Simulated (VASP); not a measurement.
# Li4TaO (Cmmm) in VASP: single point with PBE

Aim: the single point of Li4TaO with PBE.

Program: VASP 6.6.1. These are calculated values, not measurements. Logs are shortened: lines on timing, memory, paths and dates and some standing lists are left out, and cuts for length are marked.

**1. The cell of the first run**

Symmetry: Cmmm, No. 65, orthorhombic system. Conventional cell: a = 4.815 Å, b = 8.152 Å, c = 3.791 Å, α = 90.00°, β = 90.00°, γ = 90.00°. Li (site symmetry m2m) has 2 Ta at 2.32 Å and 7 Li at 2.35 to 2.79 Å and 3 O at 2.75 Å within 3.1 Å. Within 3.1 Å of Li (site symmetry 2/m) lie 6 Li at 2.35 to 2.41 Å and 2 Ta at 2.37 Å and 4 O at 3.03 Å. Within 3.1 Å of Ta (site symmetry mmm) lie 8 Li at 2.32 to 2.37 Å and 4 O at 3.06 Å. O (site symmetry mmm) has 14 Li at 2.75 to 3.03 Å and 4 Ta at 3.06 Å within 3.6 Å.

The cell was generated, and may not be a known phase.

**2. Single point, PBE, collinear spin**

File INCAR:

```
PREC = Accurate ; ENCUT = 880
EDIFF = 1E-6 ; ISMEAR = 0
SIGMA = 0.1 ; LREAL = False
LASPH = True ; NELM = 200
ALGO = Normal ; ISIF = 2
LWAVE = False ; LCHARG = True
ISPIN = 2 ; MAGMOM = 0 0 0 0 1 0
LORBIT = 11 ; LMAXMIX = 4
GGA = PE ; LELF = True
LVHAR = True ; NBANDS = 28
GGA_COMPAT = False
```

File KPOINTS:

```
regular mesh
0
Gamma
  4 4 4
```

File POSCAR:

```
Li4TaO
1.0
    2.4075844800     -4.0762194400      0.0000000000
    2.4075844800      4.0762194400      0.0000000000
    0.0000000000      0.0000000000      3.7912609700
Li Ta O
4 1 1
Direct
    0.3369979900      0.6630020100      0.0000000000
    0.6630020100      0.3369979900      0.0000000000
    0.5000000000      0.0000000000      0.5000000000
    0.0000000000      0.5000000000      0.5000000000
    0.5000000000      0.5000000000      0.5000000000
    0.0000000000      0.0000000000      0.0000000000
```

Potentials or basis: VASP PAW PBE potentials, release 64 (Li_sv, Ta_sv_GW, O).

Launch:

```sh
$ cat potpaw_PBE.64/Li_sv/POTCAR potpaw_PBE.64/Ta_sv_GW/POTCAR potpaw_PBE.64/O/POTCAR > POTCAR
$ mpirun -np 1 vasp_std > vasp.out
```

OUTCAR:

```text
PREC = Accurate
   ENCUT = 880
   EDIFF = 1E-6
   ISMEAR = 0
   LREAL = False
   LASPH = True
   NELM = 200
   ISIF = 2
   ISPIN = 2
   LORBIT = 11
   GGA = PE

 ion  position               nearest neighbor table
   1  0.337  0.663  0.000-   5 2.32   5 2.32   3 2.35   3 2.35   4 2.35   4 2.35
   2  0.663  0.337  0.000-   5 2.32   5 2.32   3 2.35   3 2.35   4 2.35   4 2.35
   3  0.500  0.000  0.500-   1 2.35   2 2.35   1 2.35   2 2.35   5 2.37   5 2.37   4 2.41   4 2.41

   4  0.000  0.500  0.500-   1 2.35   2 2.35   1 2.35   2 2.35   5 2.37   5 2.37   3 2.41   3 2.41

   5  0.500  0.500  0.500-   1 2.32   2 2.32   1 2.32   2 2.32   3 2.37   4 2.37   3 2.37   4 2.37

   6  0.000  0.000  0.000-

  LATTYP: Found a base centered orthorhombic cell.
 ALAT       =     4.8151689600
 B/A-ratio  =     1.6930743132
 C/A-ratio  =     0.7873578272

  Lattice vectors:

 A1 = (   2.4075844800,  -4.0762194400,   0.0000000000)
 A2 = (   2.4075844800,   4.0762194400,   0.0000000000)
 A3 = (   0.0000000000,   0.0000000000,   3.7912609700)

Analysis of symmetry for initial positions (statically):
=====================================================================
 Subroutine PRICEL returns:
 Original cell was already a primitive cell.

 Routine SETGRP: Setting up the symmetry group for a
 base centered orthorhombic supercell.

 Subroutine GETGRP returns: Found  8 space group operations
 (whereof  8 operations were pure point group operations)
 out of a pool of  8 trial point group operations.

The static configuration has the point symmetry D_2h.

Analysis of symmetry for dynamics (positions and initial velocities):
=====================================================================
 Subroutine PRICEL returns:
 Original cell was already a primitive cell.

 Routine SETGRP: Setting up the symmetry group for a
 base centered orthorhombic supercell.

 Subroutine GETGRP returns: Found  8 space group operations
 (whereof  8 operations were pure point group operations)
 out of a pool of  8 trial point group operations.

The dynamic configuration has the point symmetry D_2h.

Analysis of structural, dynamic, and magnetic symmetry:
=====================================================================
 Subroutine PRICEL returns:
 Original cell was already a primitive cell.

 Routine SETGRP: Setting up the symmetry group for a
 base centered orthorhombic supercell.

 Subroutine GETGRP returns: Found  8 space group operations
 (whereof  8 operations were pure point group operations)
 out of a pool of  8 trial point group operations.

The overall configuration has the point symmetry D_2h.

 Subroutine INISYM returns: Found  8 space group operations
 (whereof  8 operations are pure point group operations),
 and found     1 'primitive' translations

----------------------------------------------------------------------------------------

                                     Primitive cell

  volume of cell :      74.4137

  direct lattice vectors                    reciprocal lattice vectors
     2.407584480 -4.076219440  0.000000000     0.207677032 -0.122662680  0.000000000
     2.407584480  4.076219440  0.000000000     0.207677032  0.122662680  0.000000000
     0.000000000  0.000000000  3.791260970     0.000000000  0.000000000  0.263764486

  length of vectors
     4.734134340  4.734134340  3.791260970     0.241196772  0.241196772  0.263764486

  position of ions in fractional coordinates (direct lattice)
     0.336997990  0.663002010  0.000000000
     0.663002010  0.336997990  0.000000000
     0.500000000  0.000000000  0.500000000
     0.000000000  0.500000000  0.500000000
     0.500000000  0.500000000  0.500000000
     0.000000000  0.000000000  0.000000000

  ion indices of the primitive-cell ions
   primitive index   ion index
                 1           1
                 2           2
                 3           3
[... 35 lines left out ...]
  0.250000  0.250000  0.000000      2.000000
  0.500000  0.250000  0.000000      4.000000
 -0.250000  0.250000  0.000000      2.000000
[... 13 lines left out ...]
 -0.250000  0.250000  0.500000      2.000000
  0.500000  0.500000  0.500000      1.000000
   k-points           NKPTS =     21   k-points in BZ     NKDIM =     21   number of bands    NBANDS=     28
   number of dos      NEDOS =    301   number of ions     NIONS =      6
   total plane-waves  NPLWV =  92160
   dimension x,y,z NGX =    48 NGY =   48 NGZ =   40
   dimension x,y,z NGXF=    96 NGYF=   96 NGZF=   80
   ions per type =               4   1   1
   NGX,Y,Z   is equivalent  to a cutoff of  16.86, 16.86, 17.54 a.u.
   NGXF,Y,Z  is equivalent  to a cutoff of  33.71, 33.71, 35.08 a.u.
 SYSTEM =  unknown system
   PREC   = accura    normal or accurate (medium, high low for compatibility)
   ISTART =      0    job   : 0-new  1-cont  2-samecut
   ICHARG =      2    charge: 1-file 2-atom 10-const
   ISPIN  =      2    spin polarized calculation?
   LNONCOLLINEAR =      F non collinear calculations
   LSORBIT =      F    spin-orbit coupling
   LASPH  =      T    aspherical Exc in radial PAW
   ENCUT  =  880.0 eV  64.68 Ry    8.04 a.u.  11.45 11.45  9.17*2*pi/ulx,y,z
   NELM   =    200;   NELMIN=  2; NELMDL= -5     # of ELM steps
   EDIFF  = 0.1E-05   stopping-criterion for ELM
   LREAL  =      F    real-space projection
   EDIFFG = 0.1E-04   stopping-criterion for IOM
   NSW    =      0    number of steps for IOM
   IBRION =     -1    ionic relax: 0-MD 1-quasi-New 2-CG
   NFREE  =      0    steps in history (QN), initial steepest desc. (CG)
   ISIF   =      2    stress and relaxation
   ISYM   =      2    0-nonsym 1-usesym 2-fastsym
   POTIM  = 0.5000    time-step for ionic-motion
   TEBEG  =    0.0;   TEEND  =   0.0 temperature during run
   PSTRESS=    0.0 pullay stress
   NELECT =      31.0000    total number of electrons
   NUPDOWN=      -1.0000    fix difference up-down
   EMIN   =  10.00;   EMAX   =-10.00  energy-range for DOS
   EFERMI =   0.00;   METHOD = LEGACY
   ISMEAR =     0;   SIGMA  =   0.10  broadening in eV -4-tet -1-fermi 0-gaus
   EFERMI_NEDOS =   21; number of points for ismear=-14 and -15
   IALGO  =     38    algorithm
   IMIX   =      4    mixing-type and parameters
     AMIX     =   0.40;   BMIX     =  1.00
     AMIX_MAG =   1.60;   BMIX_MAG =  1.00
  volume/ion in A,a.u.               =      12.40        83.69
  Fermi-wavevector in a.u.,A,eV,Ry     =   1.222675  2.310521 20.339824  1.494935
  Thomas-Fermi vector in A             =   2.357814
   LORBIT       =     11    0 simple, 1 ext, 2 COOP (PROOUT), +10 PAW based schemes
   GGA     = PE    functional components
   LHFCALC =     F    Hartree Fock is set to
   AEXX    =    0.0000 exact exchange contribution
   IVDW    =     0    specifies the selected vdW correction
   LEPSILON=     F    determine dielectric tensor
   LRPA    =     F    only Hartree local field effects (RPA)
 spin polarized calculation
 Gauss-broadening in eV      SIGMA  =   0.10
  energy-cutoff  :      880.00
  volume of cell :       74.41
 maximum number of plane-waves:      4446
 NGX is ok and might be reduce to    48

 number of electron      30.9999999 magnetization       1.7930876

 Free energy of the ion-electron system (eV)
  ---------------------------------------------------
  ext. energy  EPLUGINS =         0.00000000
  ---------------------------------------------------
  free energy    TOTEN  =       -19.60211650 eV

  energy without entropy =      -19.58502611  energy(sigma->0) =      -19.59357130

 E-fermi :   4.4258     XC(G=0):  -9.7483

 val. band max:        4.4178255149   @ k =   0.2500   0.0000   0.2500
 cond. band min:       4.4269593615   @ k =  -0.2500   0.2500   0.2500
 fundamental gap:      0.0091338466
 Fermi energy:         4.4258066843

 spin component 1

 k-point     1 :       0.0000    0.0000    0.0000
  band No.  band energies     occupation
      1     -63.4075      1.00000
      2     -42.0054      1.00000
      3     -41.9129      1.00000
      4     -41.5238      1.00000
      5     -41.5134      1.00000
      6     -30.3919      1.00000
[... 619 lines left out ...]
     26      13.3685      0.00000
     27      15.4079      0.00000
 Fermi energy:         4.4258066843

 spin component 2

 k-point     1 :       0.0000    0.0000    0.0000
  band No.  band energies     occupation
      1     -62.9433      1.00000
      2     -41.9439      1.00000
      3     -41.8498      1.00000
      4     -41.4940      1.00000
      5     -41.4848      1.00000
      6     -29.6574      1.00000
[... 619 lines left out ...]
     26      13.7111      0.00000
     27      15.7951      0.00000
 [bands above 27 left out]

------------------------ aborting loop because EDIFF is reached ----------------------------------------

  FORCE on cell =-STRESS in cart. coord.  units (eV):
  Direction    XX          YY          ZZ          XY          YZ          ZX
  --------------------------------------------------------------------------------------
  -------------------------------------------------------------------------------------
  Total        0.5855377     11.2579542     11.2846946     -0.0000000      0.0000000      0.0000000
  in kB       12.6070262    242.3914487    242.9671875     -0.0000000      0.0000000      0.0000000
  external PRESSURE =     165.9885541 kB  Pullay stress =       0.0000000 kB

 VOLUME and BASIS-vectors are now :
 -----------------------------------------------------------------------------
  energy-cutoff  :      880.00
  volume of cell :       74.41
      direct lattice vectors                 reciprocal lattice vectors
     2.407584480 -4.076219440  0.000000000     0.207677032 -0.122662680  0.000000000
     2.407584480  4.076219440  0.000000000     0.207677032  0.122662680  0.000000000
     0.000000000  0.000000000  3.791260970     0.000000000  0.000000000  0.263764486

 POSITION                                       TOTAL-FORCE (eV/Angst)
 -----------------------------------------------------------------------------------
      2.40758      1.32886      0.00000         0.000000      1.613300      0.000000
      2.40758     -1.32886      0.00000         0.000000     -1.613300     -0.000000
      1.20379     -2.03811      1.89563         0.000000      0.000000     -0.000000
      1.20379      2.03811      1.89563         0.000000      0.000000     -0.000000
      2.40758      0.00000      1.89563        -0.000000     -0.000000     -0.000000
      0.00000      0.00000      0.00000         0.000000      0.000000     -0.000000
 -----------------------------------------------------------------------------------
    total drift:                               -0.000000     -0.000000      0.000000

  FREE ENERGIE OF THE ION-ELECTRON SYSTEM (eV)
  ---------------------------------------------------
  free  energy   TOTEN  =       -19.6021164990 eV

  energy  without entropy=      -19.5850261096  energy(sigma->0) =      -19.59357130

 total charge

# of ion       s       p       d       f       tot
--------------------------------------------------
    1        2.068   0.139   0.000   0.000   2.207
    2        2.068   0.139   0.000   0.000   2.207
    3        2.064   0.132   0.000   0.000   2.195
    4        2.064   0.132   0.000   0.000   2.195
    5        3.724   5.925   2.671   0.006  12.326
    6        1.615   3.098   0.000   0.000   4.713
--------------------------------------------------
tot         13.603   9.564   2.671   0.006  25.843

 magnetization (x)

# of ion       s       p       d       f       tot
--------------------------------------------------
    1        0.004   0.017   0.000   0.000   0.021
    2        0.004   0.017   0.000   0.000   0.021
    3        0.013   0.021   0.000   0.000   0.034
    4        0.013   0.021   0.000   0.000   0.034
    5        0.050   0.001   1.067   0.001   1.120
    6        0.003   0.057   0.000   0.000   0.061
--------------------------------------------------
tot          0.087   0.135   1.067   0.001   1.290
```

It took 8.7 min on 1 thread of AMD EPYC 7R43 (Zen 3), shared host; peak memory 0.41 GiB.

Results:

- Free energy: -19.6021 eV
- Pressure: 16.6 GPa
- Largest force: 1.613 eV/Å
- Net moment: 1.79 μB per cell
- Site moments: Li +0.02, +0.03 (each value once); Ta +1.12; O +0.06 μB
- Valence electrons inside the program's atomic spheres: Li 2.21, 2.19 (each value once); Ta 12.33; O 4.71

Forces on the atoms (eV/Å):
```
Li   0.000  1.613  0.000
Li   0.000 -1.613  0.000
Li   0.000  0.000  0.000
Li   0.000  0.000  0.000
Ta   0.000  0.000  0.000
O    0.000  0.000  0.000
```

Stress tensor (GPa, compression positive):
```
 1.26  0.00  0.00
 0.00 24.24  0.00
 0.00  0.00 24.30
```

Caveat: the k points lie up to 0.41 Å⁻¹ apart; spin-orbit coupling is left out, which moves the levels of the heavy elements; forces of over 1 eV/Å act on the atoms, so gaps and moduli don't describe the material at rest.
